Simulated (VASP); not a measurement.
Write the native input for VASP 6.6.1 that does the following.

| Property | Result |
| --- | --- |
| Task | single point |
| Functional | PBE |
| Potentials or basis | VASP PAW PBE potentials, release 64 (Fe) |
| Cutoff | 520 eV |
| k mesh | 38 × 38 × 38 |
| Occupations | fermi-dirac, width 0.0612256 eV |
| Spin | no spin polarisation |
| Dipole correction | no |
| Further INCAR settings | ALGO = Normal; EDIFF = 1e-06; NBANDS = 15 |

The structure of Fe lies in POSCAR:

```
Fe
1.0
    0.0000000000      2.3869614285      2.3869614285
    2.3869614285      0.0000000000      2.3869614285
    2.3869614285      2.3869614285      0.0000000000
Fe
2
Direct
    0.0000000000      0.0000000000      0.0000000000
    0.2500000000      0.2500000000      0.2500000000
```

This isn't the form of Fe at room conditions, which is bcc.

The input as run:

INCAR

```
PREC     = Accurate       # precision mode
ENCUT    = 520            # plane-wave cutoff, eV
EDIFF    = 1E-6           # SCF threshold, eV
ISMEAR   = -1             # smearing method
SIGMA    = 0.06122561905347299 # smearing width, eV
LREAL    = F              # projectors in reciprocal space
LASPH    = T              # aspherical terms in the spheres
NELM     = 80             # most SCF steps
ALGO     = Normal         # electronic algorithm
ISIF     = 2              # what is computed and relaxed
LWAVE    = F              # write WAVECAR
LCHARG   = F              # write CHGCAR
GGA      = PE             # functional
NBANDS   = 15             # bands
```

KPOINTS

```
Automatic mesh
0
Gamma
  38 38 38
```

Potentials or basis: VASP PAW PBE potentials, release 64 (Fe).

The run is started by

```console
$ cat potpaw_PBE.64/Fe/POTCAR > POTCAR
$ mpirun -np 1 vasp_std > vasp.out
```

Results of the run:

```json
{"Pressure": "8.9 GPa", "Band gap on the k mesh": "zero (bands 8 and 9 overlap by 0.83 eV)"}
```

Caveat: the cell stands under pressure; the run has no spin polarisation.

It took 3.9 min on 1 thread of Intel(R) Xeon(R) 6975P-C (Granite Rapids), with other jobs on the host, peak memory 0.59 GiB.
